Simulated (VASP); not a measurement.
# ZnS (F-43m) in VASP: notebook

ZnS is run at these levels: LDA; tasks: relaxation of the atoms, single point.

Program: VASP 6.6.1. These are calculated values, not measurements. Logs are shortened: lines on timing, memory, paths and dates and some standing lists are left out, and cuts for length are marked.

**1. The cell of the first run**

The structure is cubic, space group F-43m (No. 216). The conventional cell has a = 5.244 Å, b = 5.244 Å, c = 5.244 Å, α = 90.00°, β = 90.00°, γ = 90.00°. Within 3.0 Å of Zn (site symmetry -43m) lie 4 S at 2.27 Å. Within 3.0 Å of S (site symmetry -43m) lie 4 Zn at 2.27 Å.

**2. Relaxation of the atoms, LDA (strained cell)**

The input, INCAR:

```
PREC = Accurate ; ENCUT = 450
EDIFF = 1E-7 ; ISMEAR = 0
SIGMA = 0.02 ; LREAL = False
LASPH = True ; NELM = 120
ALGO = Normal ; ISIF = 2
LWAVE = False ; LCHARG = False
GGA = CA ; IBRION = 2
NSW = 60 ; EDIFFG = -0.002
GGA_COMPAT = False ; NELMIN = 4
```

The input, KPOINTS:

```
regular mesh
0
Gamma
  8 8 8
```

The input, POSCAR:

```
ZnS
1.0
    0.0000000000      2.6218354211      2.6218354211
    2.6218354211      0.0000000000      2.6218354211
    2.6218354211      2.6218354211      0.0000000000
Zn S
1 1
Direct
    0.0000000000      0.0000000000      0.0000000000
    0.2500000000      0.2500000000      0.2500000000
```

Potentials or basis: VASP PAW LDA potentials, release 64 (Zn, S).

On the command line:

```bash
$ cat potpaw_LDA.64/Zn/POTCAR potpaw_LDA.64/S/POTCAR > POTCAR
$ mpirun -np 1 vasp_std > vasp.out
```

OUTCAR:

```text
PREC = Accurate
   ENCUT = 450
   EDIFF = 1E-7
   ISMEAR = 0
   LREAL = False
   LASPH = True
   NELM = 120
   ISIF = 2
   GGA = CA
   IBRION = 2
   NSW = 60
   EDIFFG = -0.002
   NELMIN = 4

 ion  position               nearest neighbor table
   1  0.000  0.000  0.000-   2 2.27   2 2.27   2 2.27   2 2.27
   2  0.250  0.250  0.250-   1 2.27   1 2.27   1 2.27   1 2.27

  LATTYP: Found a face centered cubic cell.
 ALAT       =     5.2436708422

  Lattice vectors:

 A1 = (   0.0000000000,   2.6218354211,   2.6218354211)
 A2 = (   2.6218354211,   0.0000000000,   2.6218354211)
 A3 = (   2.6218354211,   2.6218354211,   0.0000000000)

Analysis of symmetry for initial positions (statically):
=====================================================================
 Subroutine PRICEL returns:
 Original cell was already a primitive cell.

 Routine SETGRP: Setting up the symmetry group for a
 face centered cubic supercell.

 Subroutine GETGRP returns: Found 24 space group operations
 (whereof 24 operations were pure point group operations)
 out of a pool of 48 trial point group operations.

The static configuration has the point symmetry T_d .

Analysis of symmetry for dynamics (positions and initial velocities):
=====================================================================
 Subroutine PRICEL returns:
 Original cell was already a primitive cell.

 Routine SETGRP: Setting up the symmetry group for a
 face centered cubic supercell.

 Subroutine GETGRP returns: Found 24 space group operations
 (whereof 24 operations were pure point group operations)
 out of a pool of 48 trial point group operations.

The dynamic configuration has the point symmetry T_d .

 Subroutine INISYM returns: Found 24 space group operations
 (whereof 24 operations are pure point group operations),
 and found     1 'primitive' translations

----------------------------------------------------------------------------------------

                                     Primitive cell

  volume of cell :      36.0451

  direct lattice vectors                    reciprocal lattice vectors
     0.000000000  2.621835421  2.621835421    -0.190706097  0.190706097  0.190706097
     2.621835421  0.000000000  2.621835421     0.190706097 -0.190706097  0.190706097
     2.621835421  2.621835421  0.000000000     0.190706097  0.190706097 -0.190706097

  length of vectors
     3.707835211  3.707835211  3.707835211     0.330312649  0.330312649  0.330312649

  position of ions in fractional coordinates (direct lattice)
     0.000000000  0.000000000  0.000000000
     0.250000000  0.250000000  0.250000000

  ion indices of the primitive-cell ions
   primitive index   ion index
                 1           1
                 2           2

----------------------------------------------------------------------------------------

 KPOINTS: regular mesh

Automatic generation of k-mesh.
 Grid dimensions read from file:
 generate k-points for:    8    8    8

 Generating k-lattice:

  Cartesian coordinates                     Fractional coordinates (reciprocal lattice)
    -0.023838262  0.023838262  0.023838262     0.125000000  0.000000000  0.000000000
     0.023838262 -0.023838262  0.023838262     0.000000000  0.125000000  0.000000000
     0.023838262  0.023838262 -0.023838262     0.000000000  0.000000000  0.125000000

  Length of vectors
     0.041289081  0.041289081  0.041289081

  Shift w.r.t. Gamma in fractional coordinates (k-lattice)
     0.000000000  0.000000000  0.000000000

 Subroutine IBZKPT returns following result:
 ===========================================

 Found     29 irreducible k-points:

 Following reciprocal coordinates:
            Coordinates               Weight
  0.000000  0.000000  0.000000      1.000000
  0.125000  0.000000  0.000000      8.000000
  0.250000  0.000000  0.000000      8.000000
  0.375000  0.000000  0.000000      8.000000
  0.500000  0.000000  0.000000      4.000000
  0.125000  0.125000  0.000000      6.000000
[... 16 lines left out ...]
  0.500000  0.250000  0.125000     48.000000
 -0.375000  0.250000  0.125000     24.000000
 [... further k-points ...]
   k-points           NKPTS =     29   k-points in BZ     NKDIM =     29   number of bands    NBANDS=     13
   number of dos      NEDOS =    301   number of ions     NIONS =      2
   total plane-waves  NPLWV =  21952
   dimension x,y,z NGX =    28 NGY =   28 NGZ =   28
   dimension x,y,z NGXF=    56 NGYF=   56 NGZF=   56
   ions per type =               1   1
   NGX,Y,Z   is equivalent  to a cutoff of  12.55, 12.55, 12.55 a.u.
   NGXF,Y,Z  is equivalent  to a cutoff of  25.11, 25.11, 25.11 a.u.
 SYSTEM =  unknown system
   PREC   = accura    normal or accurate (medium, high low for compatibility)
   ISTART =      0    job   : 0-new  1-cont  2-samecut
   ICHARG =      2    charge: 1-file 2-atom 10-const
   ISPIN  =      1    spin polarized calculation?
   LNONCOLLINEAR =      F non collinear calculations
   LSORBIT =      F    spin-orbit coupling
   LASPH  =      T    aspherical Exc in radial PAW
   ENCUT  =  450.0 eV  33.07 Ry    5.75 a.u.   6.41  6.41  6.41*2*pi/ulx,y,z
   NELM   =    120;   NELMIN=  4; NELMDL= -5     # of ELM steps
   EDIFF  = 0.1E-06   stopping-criterion for ELM
   LREAL  =      F    real-space projection
   EDIFFG = -.2E-02   stopping-criterion for IOM
   NSW    =     60    number of steps for IOM
   IBRION =      2    ionic relax: 0-MD 1-quasi-New 2-CG
   NFREE  =      1    steps in history (QN), initial steepest desc. (CG)
   ISIF   =      2    stress and relaxation
   ISYM   =      2    0-nonsym 1-usesym 2-fastsym
   POTIM  = 0.5000    time-step for ionic-motion
   TEBEG  =    0.0;   TEEND  =   0.0 temperature during run
   PSTRESS=    0.0 pullay stress
   NELECT =      18.0000    total number of electrons
   NUPDOWN=      -1.0000    fix difference up-down
   EMIN   =  10.00;   EMAX   =-10.00  energy-range for DOS
   EFERMI =   0.00;   METHOD = LEGACY
   ISMEAR =     0;   SIGMA  =   0.02  broadening in eV -4-tet -1-fermi 0-gaus
   EFERMI_NEDOS =   21; number of points for ismear=-14 and -15
   IALGO  =     38    algorithm
   IMIX   =      4    mixing-type and parameters
     AMIX     =   0.40;   BMIX     =  1.00
     AMIX_MAG =   1.60;   BMIX_MAG =  1.00
  volume/ion in A,a.u.               =      18.02       121.62
  Fermi-wavevector in a.u.,A,eV,Ry     =   1.298824  2.454421 22.952257  1.686943
  Thomas-Fermi vector in A             =   2.430127
   LORBIT       =      0    0 simple, 1 ext, 2 COOP (PROOUT), +10 PAW based schemes
   GGA     = CA    functional components
   LHFCALC =     F    Hartree Fock is set to
   AEXX    =    0.0000 exact exchange contribution
   IVDW    =     0    specifies the selected vdW correction
   LEPSILON=     F    determine dielectric tensor
   LRPA    =     F    only Hartree local field effects (RPA)
 conjugate gradient relaxation of ions
 non-spin polarized calculation
 Gauss-broadening in eV      SIGMA  =   0.02
  energy-cutoff  :      450.00
  volume of cell :       36.05
 maximum number of plane-waves:       817
 NGX is ok and might be reduce to    28

 number of electron      17.9999993 magnetization

 Free energy of the ion-electron system (eV)
  ---------------------------------------------------
  ext. energy  EPLUGINS =         0.00000000
  ---------------------------------------------------
  free energy    TOTEN  =        -8.19550263 eV

  energy without entropy =       -8.19550263  energy(sigma->0) =       -8.19550263

 E-fermi :   2.9309     XC(G=0): -10.4581

 val. band max:        2.8263194293   @ k =   0.0000   0.0000   0.0000
 cond. band min:       5.1259606301   @ k =   0.0000   0.0000   0.0000
 fundamental gap:      2.2996412008
 Fermi energy:         2.9308935840

 k-point     1 :       0.0000    0.0000    0.0000
  band No.  band energies     occupation
      1     -10.9573      2.00000
      2      -4.0775      2.00000
      3      -4.0775      2.00000
      4      -4.0775      2.00000
      5      -3.4862      2.00000
      6      -3.4862      2.00000
      7       2.8263      2.00000
      8       2.8263      2.00000
      9       2.8263      2.00000
     10       5.1260      0.00000
     11       9.0051      0.00000
     12       9.0051      0.00000
     13       9.0051      0.00000

 k-point     2 :       0.1250    0.0000    0.0000
  band No.  band energies     occupation
      1     -10.8185      2.00000
      2      -4.0842      2.00000
      3      -4.0527      2.00000
      4      -4.0527      2.00000
      5      -3.4887      2.00000
      6      -3.4887      2.00000
      7       1.6054      2.00000
      8       2.6495      2.00000
      9       2.6495      2.00000
     10       5.9533      0.00000
     11       8.9698      0.00000
     12       9.2933      0.00000
     13       9.2933      0.00000

 k-point     3 :       0.2500    0.0000    0.0000
  band No.  band energies     occupation
      1     -10.4519      2.00000
      2      -4.0539      2.00000
      3      -3.9985      2.00000
      4      -3.9985      2.00000
      5      -3.4852      2.00000
      6      -3.4852      2.00000
      7      -0.3008      2.00000
      8       2.2711      2.00000
      9       2.2711      2.00000
     10       6.3707      0.00000
     11       9.6971      0.00000
     12       9.6971      0.00000
     13       9.8181      0.00000
[... 305 lines left out ...]
 k-point    23 :       0.5000    0.2500    0.1250
  band No.  band energies     occupation
      1      -9.8039      2.00000
      2      -3.9696      2.00000
      3      -3.8941      2.00000
      4      -3.7535      2.00000
      5      -3.4685      2.00000
      6      -3.4044      2.00000
      7      -1.7993      2.00000
      8       0.2351      2.00000
      9       1.3304      2.00000
     10       7.8072      0.00000
     11       8.6715      0.00000
     12       9.9164      0.00000
     13      11.6197      0.00000

 k-point    24 :      -0.3750    0.2500    0.1250
  band No.  band energies     occupation
      1      -9.6411      2.00000
      2      -3.9416      2.00000
      3      -3.8650      2.00000
      4      -3.5741      2.00000
      5      -3.4729      2.00000
      6      -3.1583      2.00000
      7      -2.6684      2.00000
      8       0.1193      2.00000
      9       1.1049      2.00000
     10       7.7988      0.00000
     11       8.5123      0.00000
     12      10.7253      0.00000
     13      11.9308      0.00000

 [... further k-points ...]

------------------------ aborting loop because EDIFF is reached ----------------------------------------

  FORCE on cell =-STRESS in cart. coord.  units (eV):
  Direction    XX          YY          ZZ          XY          YZ          ZX
  --------------------------------------------------------------------------------------
  -------------------------------------------------------------------------------------
  Total        0.6709452      0.6709452      0.6709452      0.0000000      0.0000000     -0.0000000
  in kB       29.8230015     29.8230015     29.8230015      0.0000000      0.0000000     -0.0000000
  external PRESSURE =      29.8230015 kB  Pullay stress =       0.0000000 kB

 VOLUME and BASIS-vectors are now :
 -----------------------------------------------------------------------------
  energy-cutoff  :      450.00
  volume of cell :       36.05
      direct lattice vectors                 reciprocal lattice vectors
     0.000000000  2.621835421  2.621835421    -0.190706097  0.190706097  0.190706097
     2.621835421  0.000000000  2.621835421     0.190706097 -0.190706097  0.190706097
     2.621835421  2.621835421  0.000000000     0.190706097  0.190706097 -0.190706097

 POSITION                                       TOTAL-FORCE (eV/Angst)
 -----------------------------------------------------------------------------------
      0.00000      0.00000      0.00000        -0.000000     -0.000000     -0.000000
      1.31092      1.31092      1.31092         0.000000      0.000000      0.000000
 -----------------------------------------------------------------------------------
    total drift:                                0.000001      0.000001      0.000001

  FREE ENERGIE OF THE ION-ELECTRON SYSTEM (eV)
  ---------------------------------------------------
  free  energy   TOTEN  =        -8.1955026326 eV

  energy  without entropy=       -8.1955026326  energy(sigma->0) =       -8.19550263

 reached required accuracy - stopping structural energy minimisation
```

Run time: 16 s. Hardware: 1 thread of Intel Xeon (Emerald Rapids), shared host; peak memory 0.14 GiB.

What came out:

- Free energy: -8.1955 eV
- Pressure after relaxing: 3.0 GPa
- Band gap on the k mesh: 2.30 eV

Final structure:
```
Zn S
1.0
     0.00000    2.62184    2.62184
     2.62184    0.00000    2.62184
     2.62184    2.62184    0.00000
Zn S
1 1
Direct
  0.00000 0.00000 0.00000
  0.25000 0.25000 0.25000
```

Levels at points of the mesh, in eV from the valence-band top:
| k point | band 5 | band 6 | band 7 | band 8 | band 9 | band 10 | band 11 | band 12 | band 13 |
| --- | --- | --- | --- | --- | --- | --- | --- | --- | --- |
| (0.00, 0.00, 0.00) | -6.31 | -6.31 | 0.00 | 0.00 | 0.00 | 2.30 | 6.18 | 6.18 | 6.18 |
| (0.50, 0.00, 0.00) | -6.28 | -6.11 | -5.96 | -1.02 | -1.02 | 3.29 | 6.73 | 6.73 | 8.95 |
| (0.50, 0.50, 0.00) | -6.22 | -6.05 | -5.04 | -2.59 | -2.59 | 2.98 | 3.86 | 11.40 | 12.41 |

Caveat: the cell differs from its parent crystal (strained cell); the relaxation stopped at its first step, so nothing moved.

**3. Single point, LDA**

The input, INCAR:

```
SYSTEM = ZnS
ALGO     = Normal         ! electronic algorithm
EDIFF    = 1E-6           ! SCF threshold, eV
ENCUT    = 500            ! plane-wave cutoff, eV
GGA_COMPAT= .FALSE.      
ISIF     = 2              ! what is computed and relaxed
ISMEAR   = 0              ! smearing method
LASPH    = .TRUE.         ! aspherical terms in the spheres
LCHARG   = .TRUE.         ! write CHGCAR
LELF     = .TRUE.         ! ELF
LREAL    = .FALSE.        ! projectors in reciprocal space
LVHAR    = .TRUE.       
LWAVE    = .FALSE.        ! write WAVECAR
NBANDS   = 16             ! bands
NELM     = 120            ! most SCF steps
PREC     = Accurate       ! precision mode
SIGMA    = 0.01           ! smearing width, eV
```

The input, KPOINTS:

```
k-points
0
G
  8 8 8
  0 0 0
```

POSCAR is that of step 2.

Potentials or basis: VASP PAW LDA potentials, release 64 (Zn, S).

On the command line:

```bash
$ cat potpaw_LDA.64/Zn/POTCAR potpaw_LDA.64/S/POTCAR > POTCAR
$ mpirun -np 1 vasp_std > vasp.out
```

Wall time 14 s (1 thread of Intel Xeon (Emerald Rapids), shared host); peak memory 0.14 GiB.

It converged, with:

```yaml
Free_energy: -8.1959 eV
Pressure: 3.0 GPa
Band_gap_on_the_k_mesh: 2.30 eV
```

Levels at points of the mesh, in eV from the valence-band top:
```csv
k point,band 5,band 6,band 7,band 8,band 9,band 10,band 11,band 12,band 13,band 14
"(0.00, 0.00, 0.00)",-6.31,-6.31,0.00,0.00,0.00,2.30,6.18,6.18,6.18,11.86
"(0.50, 0.00, 0.00)",-6.27,-6.11,-5.96,-1.02,-1.02,3.29,6.73,6.73,8.95,12.31
"(0.50, 0.50, 0.00)",-6.22,-6.05,-5.04,-2.59,-2.59,2.98,3.87,11.40,12.41,12.41
```

Caveat: the cell stands under pressure.

**4. Single point, LDA**

The input, INCAR:

```
  PREC = Accurate
  ENCUT = 500
  EDIFF = 1E-6
  ISMEAR = 0
  SIGMA = 0.01
  LREAL = F
  LASPH = T
  NELM = 120
  ALGO = Normal
  ISIF = 2
  LWAVE = F
  LCHARG = T
  LELF = T
  LVHAR = T
  NBANDS = 16
  GGA_COMPAT = F
```

The input, KPOINTS:

```
regular mesh
0
Gamma
  8 8 8
```

POSCAR is that of step 3.

On the command line:

```bash
$ cat potpaw_LDA.64/Zn/POTCAR potpaw_LDA.64/S/POTCAR > POTCAR
$ mpirun -np 1 vasp_std > vasp.out
```

It used 11 s of CPU time on 1 thread of Intel(R) Xeon(R) Processor (Emerald Rapids), with other jobs on the host.

The run converged. Its results:

* Free energy: -8.1959 eV
* Pressure: 3.0 GPa
* Band gap on the k mesh: 2.30 eV

Levels at points of the mesh, in eV from the valence-band top:
```tsv
k point	band 6	band 7	band 8	band 9	band 10	band 11	band 12	band 13
(0.00, 0.00, 0.00)	-6.31	0.00	0.00	0.00	2.30	6.18	6.18	6.18
(0.50, 0.00, 0.00)	-6.11	-5.96	-1.02	-1.02	3.29	6.73	6.73	8.95
(0.50, 0.50, 0.00)	-6.05	-5.04	-2.59	-2.59	2.98	3.87	11.40	12.41
```

Caveat: the cell stands under pressure.
